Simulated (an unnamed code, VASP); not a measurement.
## One calculation of Cu2Au3, two programs

```
CELL_PARAMETERS angstrom
4.41159 0.00000 0.00000
0.00000 4.41159 0.00000
0.00000 0.00000 4.41159
ATOMIC_POSITIONS crystal
Cu 0.50000 0.50000 0.50000
Cu 0.00000 0.00000 0.00000
Au 0.50000 0.00000 0.00000
Au 0.00000 0.50000 0.00000
Au 0.00000 0.00000 0.50000
```

Alike in both runs: task relaxation of cell and atoms; functional PBE; k mesh 4 × 4 × 4; occupations gaussian, width 0.1 eV; no spin polarisation.

|  | VASP | unnamed code |
| --- | --- | --- |
| version | VASP 6.6.1 | unnamed code |
| potentials or method | VASP PAW PBE potentials, release 64 (Cu, Au), cutoff 600 eV | scalar-relativistic, plane waves, PAW |
| valence electrons in the cell | 55 | 95 |

VASP gave:

```
gap on the k mesh at the Fermi level, each at its own relaxed structure (eV) : none
relaxed volume (Å³/atom)                                                     : 21.22
relaxed cell length with the largest relative difference (Å)                 : 4.734
```

Task: Estimate the unnamed code's values.

Result: gap on the k mesh at the Fermi level, each at its own relaxed structure (eV): none; relaxed volume (Å³/atom): 21.16; relaxed cell length with the largest relative difference (Å): 4.730.

A gap of «none» marks a metal or a gap that the smearing closes. VASP's potentials hold 55 valence electrons a cell and the unnamed code's 95, so a difference there can come from the potentials and not from the codes.

Spin-orbit coupling is off throughout. Noted on VASP's run: the volume moved by over 15 %.

Time and hardware:

- unnamed code: 19 s of wall time on 1 thread of an Arm Neoverse V2, started by `dft run input.yaml --threads 1 --pin off --max-ram 2048MiB --backend cpu --events-out ev --progress --plain --runs-dir out`.

Each time is that of a single run on a host shared with other jobs, which can slow it. The unnamed code's time covers its whole relaxation, of 5 steps. The unnamed code was a development build.
